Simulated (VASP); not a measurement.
# Nb (Fm-3m) in VASP: notebook, part 2 of 2

VASP 6.6.1. The steps go on from the part before.

### 3 Single point, PBE (18.72 Å³/atom)

This run uses another cell than the first one, of 18.72 Å³/atom.

Input file INCAR:

```
SYSTEM = Nb
PREC = Accurate
ENCUT = 500
EDIFF = 1E-6
ISMEAR = 0
SIGMA = 0.05
LREAL = .False.
LASPH = .True.
NELM = 120
ALGO = Normal
ISIF = 2
LWAVE = .False.
LCHARG = .True.
GGA = PE
LELF = .True.
LVHAR = .True.
NBANDS = 12
GGA_COMPAT = .False.
```

Input file KPOINTS:

```
regular mesh
0
Gamma
  8 8 8
  0 0 0
```

Input file POSCAR:

```
Nb
1.0
    0.0000000000      2.1075906976      2.1075906976
    2.1075906976      0.0000000000      2.1075906976
    2.1075906976      2.1075906976      0.0000000000
Nb
1
Direct
    0.0000000000      0.0000000000      0.0000000000
```

Potentials or basis: VASP PAW PBE potentials, release 64 (Nb_sv).

Command:

```sh
cat potpaw_PBE.64/Nb_sv/POTCAR > POTCAR
mpirun -np 1 vasp_std > vasp.out
```

OUTCAR:

```text
SYSTEM = Nb
   PREC = Accurate
   ENCUT = 500
   EDIFF = 1E-6
   ISMEAR = 0
   LREAL = .False.
   LASPH = .True.
   NELM = 120
   ISIF = 2
   GGA = PE

 ion  position               nearest neighbor table
   1  0.000  0.000  0.000-

  LATTYP: Found a face centered cubic cell.
 ALAT       =     4.2151813952

  Lattice vectors:

 A1 = (   0.0000000000,   2.1075906976,   2.1075906976)
 A2 = (   2.1075906976,   0.0000000000,   2.1075906976)
 A3 = (   2.1075906976,   2.1075906976,   0.0000000000)

Analysis of symmetry for initial positions (statically):
=====================================================================
 Subroutine PRICEL returns:
 Original cell was already a primitive cell.

 Routine SETGRP: Setting up the symmetry group for a
 face centered cubic supercell.

 Subroutine GETGRP returns: Found 48 space group operations
 (whereof 48 operations were pure point group operations)
 out of a pool of 48 trial point group operations.

The static configuration has the point symmetry O_h .

Analysis of symmetry for dynamics (positions and initial velocities):
=====================================================================
 Subroutine PRICEL returns:
 Original cell was already a primitive cell.

 Routine SETGRP: Setting up the symmetry group for a
 face centered cubic supercell.

 Subroutine GETGRP returns: Found 48 space group operations
 (whereof 48 operations were pure point group operations)
 out of a pool of 48 trial point group operations.

The dynamic configuration has the point symmetry O_h .

 Subroutine INISYM returns: Found 48 space group operations
 (whereof 48 operations are pure point group operations),
 and found     1 'primitive' translations

----------------------------------------------------------------------------------------

                                     Primitive cell

  volume of cell :      18.7236

  direct lattice vectors                    reciprocal lattice vectors
     0.000000000  2.107590698  2.107590698    -0.237237714  0.237237714  0.237237714
     2.107590698  0.000000000  2.107590698     0.237237714 -0.237237714  0.237237714
[... 113 lines left out ...]
   LRPA    =     F    only Hartree local field effects (RPA)
 non-spin polarized calculation
 Gauss-broadening in eV      SIGMA  =   0.05
  energy-cutoff  :      500.00
  volume of cell :       18.72
 maximum number of plane-waves:       531
 NGX is ok and might be reduce to    24

 number of electron      13.0000001 magnetization

 Free energy of the ion-electron system (eV)
  ---------------------------------------------------
  ext. energy  EPLUGINS =         0.00000000
  ---------------------------------------------------
  free energy    TOTEN  =        -9.88468633 eV

  energy without entropy =       -9.88244211  energy(sigma->0) =       -9.88356422

 E-fermi :  11.0082     XC(G=0): -12.3015

 val. band max:       10.9806879133   @ k =   0.5000   0.2500   0.0000
 cond. band min:      11.0221422772   @ k =  -0.2500   0.1250   0.0000
 fundamental gap:      0.0414543638
 Fermi energy:        11.0081773437

 k-point     1 :       0.0000    0.0000    0.0000
  band No.  band energies     occupation
      1     -43.7737      2.00000
      2     -19.1584      2.00000
      3     -19.1584      2.00000
      4     -19.1584      2.00000
      5       4.7704      2.00000
      6      11.1124      0.00320
      7      11.1124      0.00320
      8      11.1124      0.00320
      9      13.7142      0.00000
     10      13.7142      0.00000
     11      22.8273      0.00000
     12      27.6081      0.00000
[... 331 lines left out ...]
 k-point    24 :      -0.3750    0.2500    0.1250
  band No.  band energies     occupation
      1     -43.5463      2.00000
      2     -20.1921      2.00000
      3     -19.6329      2.00000
      4     -19.4143      2.00000
      5       8.4226      2.00000
      6       9.3869      2.00000
      7      10.8893      1.99923
      8      12.1849      0.00000
      9      15.3246      0.00000
     10      18.3274      0.00000
     11      20.6339      0.00000
     12      25.1594      0.00000

 [... further k-points ...]

------------------------ aborting loop because EDIFF is reached ----------------------------------------

  FORCE on cell =-STRESS in cart. coord.  units (eV):
  Direction    XX          YY          ZZ          XY          YZ          ZX
  --------------------------------------------------------------------------------------
  -------------------------------------------------------------------------------------
  Total       -0.0336207     -0.0336207     -0.0336207      0.0000000     -0.0000000      0.0000000
  in kB       -2.8769209     -2.8769209     -2.8769209      0.0000000     -0.0000000      0.0000000
  external PRESSURE =      -2.8769209 kB  Pullay stress =       0.0000000 kB

 VOLUME and BASIS-vectors are now :
 -----------------------------------------------------------------------------
  energy-cutoff  :      500.00
  volume of cell :       18.72
      direct lattice vectors                 reciprocal lattice vectors
     0.000000000  2.107590698  2.107590698    -0.237237714  0.237237714  0.237237714
     2.107590698  0.000000000  2.107590698     0.237237714 -0.237237714  0.237237714
     2.107590698  2.107590698  0.000000000     0.237237714  0.237237714 -0.237237714

 POSITION                                       TOTAL-FORCE (eV/Angst)
 -----------------------------------------------------------------------------------
      0.00000      0.00000      0.00000        -0.000000      0.000000      0.000000
 -----------------------------------------------------------------------------------
    total drift:                               -0.000000      0.000000     -0.000000

  FREE ENERGIE OF THE ION-ELECTRON SYSTEM (eV)
  ---------------------------------------------------
  free  energy   TOTEN  =        -9.8846863290 eV

  energy  without entropy=       -9.8824421055  energy(sigma->0) =       -9.88356422
```

OSZICAR:

```text
N       E                     dE             d eps       ncg     rms          rms(c)
DAV:   1     0.118651643819E+03    0.11865E+03   -0.69887E+03   696   0.104E+03
DAV:   2    -0.515682803277E+01   -0.12381E+03   -0.11973E+03   740   0.390E+02
DAV:   3    -0.100109644213E+02   -0.48541E+01   -0.46525E+01  1052   0.664E+01
DAV:   4    -0.103305383797E+02   -0.31957E+00   -0.31757E+00   964   0.154E+01
DAV:   5    -0.103393349072E+02   -0.87965E-02   -0.87917E-02  1008   0.230E+00    0.666E+00
DAV:   6    -0.992838845729E+01    0.41095E+00   -0.65961E-01  1088   0.100E+01    0.234E+00
DAV:   7    -0.988020300703E+01    0.48185E-01   -0.19164E-01  1128   0.539E+00    0.983E-01
DAV:   8    -0.988461172396E+01   -0.44087E-02   -0.12629E-02   824   0.149E+00    0.323E-02
DAV:   9    -0.988467487494E+01   -0.63151E-04   -0.76692E-04  1156   0.241E-01    0.424E-02
DAV:  10    -0.988469173852E+01   -0.16864E-04   -0.16643E-05   828   0.534E-02    0.155E-02
DAV:  11    -0.988468652529E+01    0.52132E-05   -0.69230E-06   896   0.453E-02    0.308E-03
DAV:  12    -0.988468632902E+01    0.19627E-06   -0.29537E-07   504   0.479E-03
   1 F= -.98846863E+01 E0= -.98835642E+01  d E =-.224422E-02
```

stdout:

```text
POSCAR found type information on POSCAR Nb
 POSCAR found :  1 types and       1 ions
 scaLAPACK will be used
 LDA part: xc-table for (Slater+PW92), standard interpolation
 POSCAR, INCAR and KPOINTS ok, starting setup
 FFT: planning ... GRIDC
 FFT: planning ... GRID_SOFT
 FFT: planning ... GRID
 WAVECAR not read
 entering main loop
```

Run time: 7.9 s. Hardware: 1 thread of Intel Xeon 8481C, shared host; peak memory 0.14 GiB.

Results:

| Quantity | Value |
| --- | --- |
| Free energy | -9.8847 eV |
| Pressure | -0.3 GPa |
| Band gap on the k mesh | zero (an odd number of electrons rules out a gap without spin polarisation) |

The gap in the log of VASP goes by the Fermi energy; the results here count the filled bands.